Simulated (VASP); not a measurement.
# Bi2Se3 in VASP: single point with PBE

Aim: the single point of Bi2Se3 with PBE.

Program: VASP 6.6.1. These are calculated values, not measurements. Logs are shortened: lines on timing, memory, paths and dates and some standing lists are left out, and cuts for length are marked.

## 1. The cell of the first run

The cell holds a slab with vacuum, 5 atoms: a = 4.103 Å, b = 4.103 Å, c = 28.400 Å, α = 90.00°, β = 90.00°, γ = 120.00°.

## 2. Single point, PBE

Input file INCAR:

```
SYSTEM = Bi2Se3
  ALGO = Normal
  DIPOL = 0.5 0.5 0.614
  EDIFF = 1E-6
  ENCUT = 400
  GGA = PE
  GGA_COMPAT = .False.
  IDIPOL = 3
  ISIF = 2
  ISMEAR = 0
  LASPH = .True.
  LCHARG = .True.
  LDIPOL = .True.
  LELF = .True.
  LREAL = .False.
  LVACPOTAV = .True.
  LVHAR = .True.
  LWAVE = .False.
  NBANDS = 32
  NELM = 120
  NELMDL = -8
  PREC = Accurate
  SIGMA = 0.04
```

Input file KPOINTS:

```
k-points
0
Gamma
  12 12 1
  0 0 0
```

Input file POSCAR:

```
Bi2Se3
1.0
    4.1034951794      0.0000000000      0.0000000000
   -2.0517475897      3.5537310697      0.0000000000
    0.0000000000      0.0000000000     28.4000000000
Se Bi
3 2
Direct
    0.0000000000      0.0000000000      0.4878804255
    0.3333333333      0.6666666667      0.6142540933
    0.6666666667      0.3333333333      0.7405709615
    0.6666666667      0.3333333333      0.5444827032
    0.0000000000      0.0000000000      0.6841827704
```

Potentials or basis: VASP PAW PBE potentials, release 64 (Se, Bi_d).

The run is started by

```sh
> cat potpaw_PBE.64/Se/POTCAR potpaw_PBE.64/Bi_d/POTCAR > POTCAR
> mpirun -np 1 vasp_std > vasp.out
```

OUTCAR:

```text
SYSTEM = Bi2Se3
   EDIFF = 1E-6
   ENCUT = 400
   GGA = PE
   ISIF = 2
   ISMEAR = 0
   LASPH = .True.
   LREAL = .False.
   NELM = 120
   NELMDL = -8
   PREC = Accurate

 ion  position               nearest neighbor table
   1  0.000  0.000  0.488-   4 2.86   4 2.86   4 2.86
   2  0.333  0.667  0.614-   4 3.09   4 3.09   4 3.09   5 3.09   5 3.09   5 3.09
   3  0.667  0.333  0.741-   5 2.86   5 2.86   5 2.86
   4  0.667  0.333  0.544-   1 2.86   1 2.86   1 2.86   2 3.09   2 3.09   2 3.09
   5  0.000  0.000  0.684-   3 2.86   3 2.86   3 2.86   2 3.09   2 3.09   2 3.09

  LATTYP: Found a hexagonal cell.
 ALAT       =     4.1034951794
 C/A-ratio  =     6.9209292952

  Lattice vectors:

 A1 = (   4.1034951794,   0.0000000000,   0.0000000000)
 A2 = (  -2.0517475897,   3.5537310697,   0.0000000000)
 A3 = (   0.0000000000,   0.0000000000,  28.4000000000)

Analysis of symmetry for initial positions (statically):
=====================================================================
 Subroutine PRICEL returns:
 Original cell was already a primitive cell.

 Routine SETGRP: Setting up the symmetry group for a
 hexagonal supercell.

 Subroutine GETGRP returns: Found  6 space group operations
 (whereof  6 operations were pure point group operations)
 out of a pool of 24 trial point group operations.

The static configuration has the point symmetry C_3v.

Analysis of symmetry for dynamics (positions and initial velocities):
=====================================================================
 Subroutine PRICEL returns:
 Original cell was already a primitive cell.

 Routine SETGRP: Setting up the symmetry group for a
 hexagonal supercell.

 Subroutine GETGRP returns: Found  6 space group operations
 (whereof  6 operations were pure point group operations)
 out of a pool of 24 trial point group operations.

The dynamic configuration has the point symmetry C_3v.

 Subroutine INISYM returns: Found  6 space group operations
 (whereof  6 operations are pure point group operations),
 and found     1 'primitive' translations

----------------------------------------------------------------------------------------

                                     Primitive cell

  volume of cell :     414.1492

  direct lattice vectors                    reciprocal lattice vectors
     4.103495179  0.000000000  0.000000000     0.243694693  0.140697197  0.000000000
    -2.051747590  3.553731070  0.000000000     0.000000000  0.281394394  0.000000000
     0.000000000  0.000000000 28.400000000     0.000000000  0.000000000  0.035211268

  length of vectors
     4.103495179  4.103495179 28.400000000     0.281394394  0.281394394  0.035211268

  position of ions in fractional coordinates (direct lattice)
     0.000000000  0.000000000  0.487880426
     0.333333333  0.666666667  0.614254093
     0.666666667  0.333333333  0.740570961
     0.666666667  0.333333333  0.544482703
     0.000000000  0.000000000  0.684182770

  ion indices of the primitive-cell ions
   primitive index   ion index
                 1           1
                 2           2
                 3           3
                 4           4
                 5           5

----------------------------------------------------------------------------------------

 KPOINTS: k-points

Automatic generation of k-mesh.
 Grid dimensions read from file:
 generate k-points for:   12   12    1

 Generating k-lattice:

  Cartesian coordinates                     Fractional coordinates (reciprocal lattice)
     0.020307891  0.011724766  0.000000000     0.083333333  0.000000000  0.000000000
     0.000000000  0.023449533  0.000000000     0.000000000  0.083333333  0.000000000
     0.000000000  0.000000000  0.035211268     0.000000000  0.000000000  1.000000000

  Length of vectors
     0.023449533  0.023449533  0.035211268

  Shift w.r.t. Gamma in fractional coordinates (k-lattice)
     0.000000000  0.000000000  0.000000000

 Subroutine IBZKPT returns following result:
 ===========================================

 Found     19 irreducible k-points:

 Following reciprocal coordinates:
            Coordinates               Weight
  0.000000  0.000000  0.000000      1.000000
  0.083333 -0.000000  0.000000      6.000000
  0.166667 -0.000000  0.000000      6.000000
  0.250000 -0.000000  0.000000      6.000000
  0.333333 -0.000000  0.000000      6.000000
  0.416667 -0.000000  0.000000      6.000000
[... 11 lines left out ...]
  0.333333  0.250000  0.000000     12.000000
  0.333333  0.333333  0.000000      2.000000
   k-points           NKPTS =     19   k-points in BZ     NKDIM =     19   number of bands    NBANDS=     32
   number of dos      NEDOS =    301   number of ions     NIONS =      5
   total plane-waves  NPLWV = 150528
   dimension x,y,z NGX =    28 NGY =   28 NGZ =  192
   dimension x,y,z NGXF=    56 NGYF=   56 NGZF=  384
   ions per type =               3   2
   NGX,Y,Z   is equivalent  to a cutoff of  11.34, 11.34, 11.24 a.u.
   NGXF,Y,Z  is equivalent  to a cutoff of  22.69, 22.69, 22.48 a.u.
 SYSTEM =  Bi2Se3
   PREC   = accura    normal or accurate (medium, high low for compatibility)
   ISTART =      0    job   : 0-new  1-cont  2-samecut
   ICHARG =      2    charge: 1-file 2-atom 10-const
   ISPIN  =      1    spin polarized calculation?
   LNONCOLLINEAR =      F non collinear calculations
   LSORBIT =      F    spin-orbit coupling
   LASPH  =      T    aspherical Exc in radial PAW
   ENCUT  =  400.0 eV  29.40 Ry    5.42 a.u.   6.69  6.69 46.31*2*pi/ulx,y,z
   NELM   =    120;   NELMIN=  2; NELMDL= -8     # of ELM steps
   EDIFF  = 0.1E-05   stopping-criterion for ELM
   LREAL  =      F    real-space projection
   EDIFFG = 0.1E-04   stopping-criterion for IOM
   NSW    =      0    number of steps for IOM
   IBRION =     -1    ionic relax: 0-MD 1-quasi-New 2-CG
   NFREE  =      0    steps in history (QN), initial steepest desc. (CG)
   ISIF   =      2    stress and relaxation
   ISYM   =      2    0-nonsym 1-usesym 2-fastsym
   POTIM  = 0.5000    time-step for ionic-motion
   TEBEG  =    0.0;   TEEND  =   0.0 temperature during run
   PSTRESS=    0.0 pullay stress
   NELECT =      48.0000    total number of electrons
   NUPDOWN=      -1.0000    fix difference up-down
   EMIN   =  10.00;   EMAX   =-10.00  energy-range for DOS
   EFERMI =   0.00;   METHOD = LEGACY
   ISMEAR =     0;   SIGMA  =   0.04  broadening in eV -4-tet -1-fermi 0-gaus
   EFERMI_NEDOS =   21; number of points for ismear=-14 and -15
   IALGO  =     38    algorithm
   IMIX   =      4    mixing-type and parameters
     AMIX     =   0.40;   BMIX     =  1.00
     AMIX_MAG =   1.60;   BMIX_MAG =  1.00
  volume/ion in A,a.u.               =      82.83       558.96
  Fermi-wavevector in a.u.,A,eV,Ry     =   0.798184  1.508349  8.668238  0.637098
  Thomas-Fermi vector in A             =   1.905046
   LORBIT       =      0    0 simple, 1 ext, 2 COOP (PROOUT), +10 PAW based schemes
   GGA     = PE    functional components
   LHFCALC =     F    Hartree Fock is set to
   AEXX    =    0.0000 exact exchange contribution
   IVDW    =     0    specifies the selected vdW correction
   LEPSILON=     F    determine dielectric tensor
   LRPA    =     F    only Hartree local field effects (RPA)
 non-spin polarized calculation
 Gauss-broadening in eV      SIGMA  =   0.04
  energy-cutoff  :      400.00
  volume of cell :      414.15
 maximum number of plane-waves:      7581
 NGX is ok and might be reduce to    28
   NGX = 13   NGY = 13   NGZ = 93

 dipolmoment           0.000000      0.000000      0.002754 electrons x Angstroem

 number of electron      47.9999999 magnetization

 dipolmoment           0.000000      0.000000     -0.001233 electrons x Angstroem

 Free energy of the ion-electron system (eV)
  ---------------------------------------------------
  ext. energy  EPLUGINS =         0.00000000
  ---------------------------------------------------
  free energy    TOTEN  =       -20.19329798 eV

  energy without entropy =      -20.19329798  energy(sigma->0) =      -20.19329798

 E-fermi :  -2.1364     XC(G=0):  -3.6717

 val. band max:       -2.3908838626   @ k =   0.1667   0.0833   0.0000
 cond. band min:      -1.3407738347   @ k =   0.0000   0.0000   0.0000
 fundamental gap:      1.0501100279
 Fermi energy:        -2.1364096952

 k-point     1 :       0.0000    0.0000    0.0000
  band No.  band energies     occupation
      1     -24.9720      2.00000
      2     -24.9720      2.00000
      3     -24.9619      2.00000
      4     -24.9619      2.00000
      5     -24.9549      2.00000
      6     -24.9445      2.00000
[... 24 lines left out ...]
     31       3.0528      0.00000
     32       3.0914      0.00000

 k-point     2 :       0.0833   -0.0000    0.0000
  band No.  band energies     occupation
      1     -24.9726      2.00000
      2     -24.9700      2.00000
      3     -24.9625      2.00000
      4     -24.9600      2.00000
      5     -24.9538      2.00000
      6     -24.9448      2.00000
[... 24 lines left out ...]
     31       3.1553      0.00000
     32       3.1794      0.00000

 k-point     3 :       0.1667   -0.0000    0.0000
  band No.  band energies     occupation
      1     -24.9746      2.00000
      2     -24.9647      2.00000
      3     -24.9645      2.00000
      4     -24.9547      2.00000
      5     -24.9509      2.00000
      6     -24.9478      2.00000
[... 24 lines left out ...]
     31       3.3082      0.00000
     32       3.4069      0.00000

 k-point     4 :       0.2500   -0.0000    0.0000
  band No.  band energies     occupation
      1     -24.9782      2.00000
      2     -24.9678      2.00000
      3     -24.9577      2.00000
      4     -24.9530      2.00000
      5     -24.9477      2.00000
      6     -24.9458      2.00000
[... 479 lines left out ...]
     31       4.1273      0.00000
     32       4.1563      0.00000

 k-point    18 :       0.3333    0.2500    0.0000
  band No.  band energies     occupation
      1     -24.9745      2.00000
      2     -24.9643      2.00000
      3     -24.9586      2.00000
      4     -24.9544      2.00000
      5     -24.9480      2.00000
      6     -24.9467      2.00000
[... 24 lines left out ...]
     31       4.0083      0.00000
     32       4.9813      0.00000

 k-point    19 :       0.3333    0.3333    0.0000
  band No.  band energies     occupation
      1     -24.9713      2.00000
      2     -24.9621      2.00000
      3     -24.9608      2.00000
      4     -24.9515      2.00000
      5     -24.9502      2.00000
      6     -24.9488      2.00000
[... 24 lines left out ...]
     31       5.0335      0.00000
     32       5.0483      0.00000

------------------------ aborting loop because EDIFF is reached ----------------------------------------

  FORCE on cell =-STRESS in cart. coord.  units (eV):
  Direction    XX          YY          ZZ          XY          YZ          ZX
  --------------------------------------------------------------------------------------
  -------------------------------------------------------------------------------------
  Total        1.5142311      1.5142311     -0.0326491      0.0000000      0.0000000     -0.0000000
  in kB        5.8579534      5.8579534     -0.1263062      0.0000000      0.0000000     -0.0000000
  external PRESSURE =       3.8632002 kB  Pullay stress =       0.0000000 kB

 VOLUME and BASIS-vectors are now :
 -----------------------------------------------------------------------------
  energy-cutoff  :      400.00
  volume of cell :      414.15
      direct lattice vectors                 reciprocal lattice vectors
     4.103495179  0.000000000  0.000000000     0.243694693  0.140697197  0.000000000
    -2.051747590  3.553731070  0.000000000     0.000000000  0.281394394  0.000000000
     0.000000000  0.000000000 28.400000000     0.000000000  0.000000000  0.035211268

 POSITION                                       TOTAL-FORCE (eV/Angst)
 -----------------------------------------------------------------------------------
      0.00000      0.00000     13.85580        -0.000000     -0.000000      0.020767
     -0.00000      2.36915     17.44482        -0.000000      0.000000      0.012411
      2.05175      1.18458     21.03222        -0.000000      0.000000      0.017448
      2.05175      1.18458     15.46331         0.000000     -0.000000     -0.036578
      0.00000      0.00000     19.43079        -0.000000      0.000000     -0.014048
 -----------------------------------------------------------------------------------
    total drift:                               -0.000000      0.000000     -0.000713

  FREE ENERGIE OF THE ION-ELECTRON SYSTEM (eV)
  ---------------------------------------------------
  free  energy   TOTEN  =       -20.1932979774 eV

  energy  without entropy=      -20.1932979774  energy(sigma->0) =      -20.19329798

 vacuum level on the upper side and lower side of the slab         3.516         3.531
```

Run time: 6 min. Hardware: 1 thread of Intel Xeon 8481C, shared host; peak memory 0.46 GiB.

Results:

```yaml
Free_energy: -20.1933 eV
Largest_force: 0.037 eV/Å
Band_gap_on_the_k_mesh: 1.05 eV (least direct gap 1.37 eV)
```

Forces in eV/Å, atoms in the order of the input:
```
Se   0.000  0.000  0.021
Se   0.000  0.000  0.012
Se   0.000  0.000  0.017
Bi   0.000  0.000 -0.037
Bi   0.000  0.000 -0.014
```

Levels at points of the mesh, in eV from the valence-band top:
```tsv
k point	band 21	band 22	band 23	band 24	band 25	band 26	band 27	band 28
(0.00, 0.00, 0.00)	-0.78	-0.54	-0.54	-0.32	1.05	2.27	2.27	2.77
(0.50, 0.00, 0.00)	-1.82	-1.12	-0.75	-0.59	1.70	2.73	2.82	3.52
```

Caveat: spin-orbit coupling is left out, which moves the levels of the heavy elements.
